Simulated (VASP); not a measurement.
# InAs (R3m) in VASP: a series of runs

Aim: see how the results for InAs move with the level of theory and the settings. Levels: PBE, r2SCAN. Tasks: single point.

All numbers are computed with VASP 6.6.1; they aren't measurements. Logs are shortened: lines on timing, memory, paths and dates and some standing lists are left out, and cuts for length are marked.

## 1. The cell of the first run

Symmetry: R3m, No. 160, trigonal system. The conventional cell has a = 4.233 Å, b = 4.233 Å, c = 10.708 Å, α = 90.00°, β = 90.00°, γ = 120.00°. In (site symmetry 3m) has 4 As at 2.62 to 2.64 Å within 3.4 Å. Within 3.4 Å of As (site symmetry 3m) lie 4 In at 2.62 to 2.64 Å.

## 2. Single point, PBE (epitaxial 111 strain -2.0%)

File INCAR:

```
SYSTEM = InAs
ALGO = Normal ; EDIFF = 1E-6
ENCUT = 520 ; GGA = PE
ISIF = 2 ; ISMEAR = -1
LASPH = .True. ; LCHARG = .False.
LREAL = .False. ; LWAVE = .False.
NBANDS = 16 ; NELM = 60
PREC = Accurate ; SIGMA = 0.02
```

File KPOINTS:

```
k-points
0
Gamma
  8 8 8
  0 0 0
```

File POSCAR:

```
InAs
1.0
    0.0650020454      3.0585007089      3.0585007089
    3.0585007089      0.0650020454      3.0585007089
    3.0585007089      3.0585007089      0.0650020454
In As
1 1
Direct
    0.0017717275      0.0017717275      0.0017717275
    0.2482282725      0.2482282725      0.2482282725
```

Potentials or basis: VASP PAW PBE potentials, release 64 (In_d, As).

Command:

```sh
$ cat potpaw_PBE.64/In_d/POTCAR potpaw_PBE.64/As/POTCAR > POTCAR
$ mpirun -np 1 vasp_std > vasp.out
```

OUTCAR:

```text
SYSTEM = InAs
   EDIFF = 1E-6
   ENCUT = 520
   GGA = PE
   ISIF = 2
   ISMEAR = -1
   LASPH = .True.
   LREAL = .False.
   NELM = 60
   PREC = Accurate

 ion  position               nearest neighbor table
   1  0.002  0.002  0.002-   2 2.62   2 2.62   2 2.62   2 2.64
   2  0.248  0.248  0.248-   1 2.62   1 2.62   1 2.62   1 2.64

  LATTYP: Found a trigonal (rhomboedric) cell.
 ALAT       =     4.3258615834
 COS(alpha) =     0.5211352169

  Lattice vectors:

 A1 = (   0.0650020454,   3.0585007089,   3.0585007089)
 A2 = (   3.0585007089,   0.0650020454,   3.0585007089)
 A3 = (   3.0585007089,   3.0585007089,   0.0650020454)

Analysis of symmetry for initial positions (statically):
=====================================================================
 Subroutine PRICEL returns:
 Original cell was already a primitive cell.

 Routine SETGRP: Setting up the symmetry group for a
 trigonal (rhombohedral) supercell.

 Subroutine GETGRP returns: Found  6 space group operations
 (whereof  6 operations were pure point group operations)
 out of a pool of 12 trial point group operations.

The static configuration has the point symmetry C_3v.

Analysis of symmetry for dynamics (positions and initial velocities):
=====================================================================
 Subroutine PRICEL returns:
 Original cell was already a primitive cell.

 Routine SETGRP: Setting up the symmetry group for a
 trigonal (rhombohedral) supercell.

 Subroutine GETGRP returns: Found  6 space group operations
 (whereof  6 operations were pure point group operations)
 out of a pool of 12 trial point group operations.

The dynamic configuration has the point symmetry C_3v.

 Subroutine INISYM returns: Found  6 space group operations
 (whereof  6 operations are pure point group operations),
 and found     1 'primitive' translations

----------------------------------------------------------------------------------------

                                     Primitive cell

  volume of cell :      55.3971

  direct lattice vectors                    reciprocal lattice vectors
     0.065002045  3.058500709  3.058500709    -0.168784896  0.165272377  0.165272377
     3.058500709  0.065002045  3.058500709     0.165272377 -0.168784896  0.165272377
     3.058500709  3.058500709  0.065002045     0.165272377  0.165272377 -0.168784896

  length of vectors
     4.325861583  4.325861583  4.325861583     0.288302373  0.288302373  0.288302373

  position of ions in fractional coordinates (direct lattice)
     0.001771727  0.001771727  0.001771727
     0.248228273  0.248228273  0.248228273

  ion indices of the primitive-cell ions
   primitive index   ion index
                 1           1
                 2           2

----------------------------------------------------------------------------------------

 KPOINTS: k-points

Automatic generation of k-mesh.
 Grid dimensions read from file:
 generate k-points for:    8    8    8

 Generating k-lattice:

  Cartesian coordinates                     Fractional coordinates (reciprocal lattice)
    -0.021098112  0.020659047  0.020659047     0.125000000  0.000000000 -0.000000000
     0.020659047 -0.021098112  0.020659047     0.000000000  0.125000000 -0.000000000
     0.020659047  0.020659047 -0.021098112     0.000000000  0.000000000  0.125000000

  Length of vectors
     0.036037797  0.036037797  0.036037797

  Shift w.r.t. Gamma in fractional coordinates (k-lattice)
     0.000000000  0.000000000  0.000000000

 Subroutine IBZKPT returns following result:
 ===========================================

 Found     65 irreducible k-points:

 Following reciprocal coordinates:
            Coordinates               Weight
  0.000000  0.000000  0.000000      1.000000
  0.125000  0.000000  0.000000      6.000000
  0.250000  0.000000  0.000000      6.000000
  0.375000  0.000000 -0.000000      6.000000
  0.500000  0.000000  0.000000      3.000000
  0.125000  0.125000  0.000000      6.000000
[... 16 lines left out ...]
  0.250000  0.125000  0.125000      6.000000
  0.375000  0.125000  0.125000      6.000000
 [... further k-points ...]
   k-points           NKPTS =     65   k-points in BZ     NKDIM =     65   number of bands    NBANDS=     16
   number of dos      NEDOS =    301   number of ions     NIONS =      2
   total plane-waves  NPLWV =  32768
   dimension x,y,z NGX =    32 NGY =   32 NGZ =   32
   dimension x,y,z NGXF=    64 NGYF=   64 NGZF=   64
   ions per type =               1   1
   NGX,Y,Z   is equivalent  to a cutoff of  12.30, 12.30, 12.30 a.u.
   NGXF,Y,Z  is equivalent  to a cutoff of  24.60, 24.60, 24.60 a.u.
 SYSTEM =  InAs
   PREC   = accura    normal or accurate (medium, high low for compatibility)
   ISTART =      0    job   : 0-new  1-cont  2-samecut
   ICHARG =      2    charge: 1-file 2-atom 10-const
   ISPIN  =      1    spin polarized calculation?
   LNONCOLLINEAR =      F non collinear calculations
   LSORBIT =      F    spin-orbit coupling
   LASPH  =      T    aspherical Exc in radial PAW
   ENCUT  =  520.0 eV  38.22 Ry    6.18 a.u.   8.04  8.04  8.04*2*pi/ulx,y,z
   NELM   =     60;   NELMIN=  2; NELMDL= -5     # of ELM steps
   EDIFF  = 0.1E-05   stopping-criterion for ELM
   LREAL  =      F    real-space projection
   EDIFFG = 0.1E-04   stopping-criterion for IOM
   NSW    =      0    number of steps for IOM
   IBRION =     -1    ionic relax: 0-MD 1-quasi-New 2-CG
   NFREE  =      0    steps in history (QN), initial steepest desc. (CG)
   ISIF   =      2    stress and relaxation
   ISYM   =      2    0-nonsym 1-usesym 2-fastsym
   POTIM  = 0.5000    time-step for ionic-motion
   TEBEG  =    0.0;   TEEND  =   0.0 temperature during run
   PSTRESS=    0.0 pullay stress
   NELECT =      18.0000    total number of electrons
   NUPDOWN=      -1.0000    fix difference up-down
   EMIN   =  10.00;   EMAX   =-10.00  energy-range for DOS
   EFERMI =   0.00;   METHOD = LEGACY
   ISMEAR =    -1;   SIGMA  =   0.02  broadening in eV -4-tet -1-fermi 0-gaus
   EFERMI_NEDOS =   21; number of points for ismear=-14 and -15
   IALGO  =     38    algorithm
   IMIX   =      4    mixing-type and parameters
     AMIX     =   0.40;   BMIX     =  1.00
     AMIX_MAG =   1.60;   BMIX_MAG =  1.00
  volume/ion in A,a.u.               =      27.70       186.92
  Fermi-wavevector in a.u.,A,eV,Ry     =   1.125477  2.126843 17.234472  1.266698
  Thomas-Fermi vector in A             =   2.262154
   LORBIT       =      0    0 simple, 1 ext, 2 COOP (PROOUT), +10 PAW based schemes
   GGA     = PE    functional components
   LHFCALC =     F    Hartree Fock is set to
   AEXX    =    0.0000 exact exchange contribution
   IVDW    =     0    specifies the selected vdW correction
   LEPSILON=     F    determine dielectric tensor
   LRPA    =     F    only Hartree local field effects (RPA)
 non-spin polarized calculation
  energy-cutoff  :      520.00
  volume of cell :       55.40
 maximum number of plane-waves:      1503
   NGX = 17   NGY = 17   NGZ = 17

 number of electron      17.9999997 magnetization

 Free energy of the ion-electron system (eV)
  ---------------------------------------------------
  ext. energy  EPLUGINS =         0.00000000
  ---------------------------------------------------
  free energy    TOTEN  =        -7.66391780 eV

  energy without entropy =       -7.66380875  energy(sigma->0) =       -7.66386327

 E-fermi :   4.5636     XC(G=0):  -9.0849

 val. band max:        4.5635390409   @ k =   0.0000   0.0000   0.0000
 cond. band min:       5.3449809934   @ k =   0.5000   0.0000   0.0000
 fundamental gap:      0.7814419526
 Fermi energy:         4.5635754784

 k-point     1 :       0.0000    0.0000    0.0000
  band No.  band energies     occupation
      1      -9.9020      2.00000
      2      -9.9020      2.00000
      3      -9.9006      2.00000
      4      -9.7771      2.00000
      5      -9.7771      2.00000
      6      -7.3588      2.00000
[... 8 lines left out ...]
     15      14.1662      0.00000
     16      14.1662      0.00000

 k-point     2 :       0.1250    0.0000    0.0000
  band No.  band energies     occupation
      1      -9.9227      2.00000
      2      -9.8960      2.00000
      3      -9.8947      2.00000
      4      -9.7776      2.00000
      5      -9.7769      2.00000
      6      -7.1947      2.00000
[... 8 lines left out ...]
     15      13.2106      0.00000
     16      13.3415      0.00000

 k-point     3 :       0.2500    0.0000    0.0000
  band No.  band energies     occupation
      1      -9.9693      2.00000
      2      -9.8831      2.00000
      3      -9.8817      2.00000
      4      -9.7771      2.00000
      5      -9.7746      2.00000
      6      -6.7454      2.00000
[... 8 lines left out ...]
     15      12.9056      0.00000
     16      13.1909      0.00000

 k-point     4 :       0.3750    0.0000   -0.0000
  band No.  band energies     occupation
      1     -10.0123      2.00000
      2      -9.8733      2.00000
      3      -9.8717      2.00000
      4      -9.7736      2.00000
      5      -9.7691      2.00000
      6      -6.1700      2.00000
[... 8 lines left out ...]
     15      13.7845      0.00000
     16      14.2384      0.00000
[... 324 lines left out ...]
 k-point    22 :       0.1250    0.1250    0.1250
  band No.  band energies     occupation
      1      -9.9179      2.00000
      2      -9.8969      2.00000
      3      -9.8969      2.00000
      4      -9.7771      2.00000
      5      -9.7771      2.00000
      6      -7.2074      2.00000
[... 8 lines left out ...]
     15      13.3696      0.00000
     16      13.3696      0.00000

 k-point    23 :       0.2500    0.1250    0.1250
  band No.  band energies     occupation
      1      -9.9475      2.00000
      2      -9.8902      2.00000
      3      -9.8841      2.00000
      4      -9.7797      2.00000
      5      -9.7748      2.00000
      6      -6.9550      2.00000
[... 8 lines left out ...]
     15      13.1029      0.00000
     16      13.8262      0.00000

 k-point    24 :       0.3750    0.1250    0.1250
  band No.  band energies     occupation
      1      -9.9910      2.00000
      2      -9.8765      2.00000
      3      -9.8721      2.00000
      4      -9.7781      2.00000
      5      -9.7735      2.00000
      6      -6.4566      2.00000
[... 8 lines left out ...]
     15      13.3567      0.00000
     16      14.5045      0.00000

 [... further k-points ...]
[... 5 lines left out ...]
  --------------------------------------------------------------------------------------
  -------------------------------------------------------------------------------------
  Total        1.3246485      1.3246485      1.3246485     -0.2767019     -0.2767019     -0.2767019
  in kB       38.3110309     38.3110309     38.3110309     -8.0026787     -8.0026787     -8.0026787
  external PRESSURE =      38.3110309 kB  Pullay stress =       0.0000000 kB

 VOLUME and BASIS-vectors are now :
 -----------------------------------------------------------------------------
  energy-cutoff  :      520.00
  volume of cell :       55.40
      direct lattice vectors                 reciprocal lattice vectors
     0.065002045  3.058500709  3.058500709    -0.168784896  0.165272377  0.165272377
     3.058500709  0.065002045  3.058500709     0.165272377 -0.168784896  0.165272377
     3.058500709  3.058500709  0.065002045     0.165272377  0.165272377 -0.168784896

 POSITION                                       TOTAL-FORCE (eV/Angst)
 -----------------------------------------------------------------------------------
      0.01095      0.01095      0.01095         0.012825      0.012825      0.012825
      1.53455      1.53455      1.53455        -0.012825     -0.012825     -0.012825
 -----------------------------------------------------------------------------------
    total drift:                                0.000556      0.000556      0.000556

  FREE ENERGIE OF THE ION-ELECTRON SYSTEM (eV)
  ---------------------------------------------------
  free  energy   TOTEN  =        -7.6639177961 eV

  energy  without entropy=       -7.6638087529  energy(sigma->0) =       -7.66386327
```

Run time: 59 s. Hardware: 1 thread of Intel Xeon 8259CL, shared host; peak memory 0.21 GiB.

Results:

| Item | Value |
| --- | --- |
| Free energy | -7.6639 eV |
| Pressure | 3.8 GPa |
| Largest force | 0.022 eV/Å |
| Band gap on the k mesh | zero (filled and empty bands touch) |

Forces in eV/Å, atoms in the order of the input:
```
In   0.013  0.013  0.013
As  -0.013 -0.013 -0.013
```

Caveat: the cell differs from its parent crystal (epitaxial 111 strain -2.0%); the cell stands under pressure; semilocal functionals underestimate gaps, so a narrow gap can read as zero; spin-orbit coupling is left out, which moves the levels of the heavy elements.

[end of part 1 of 2]
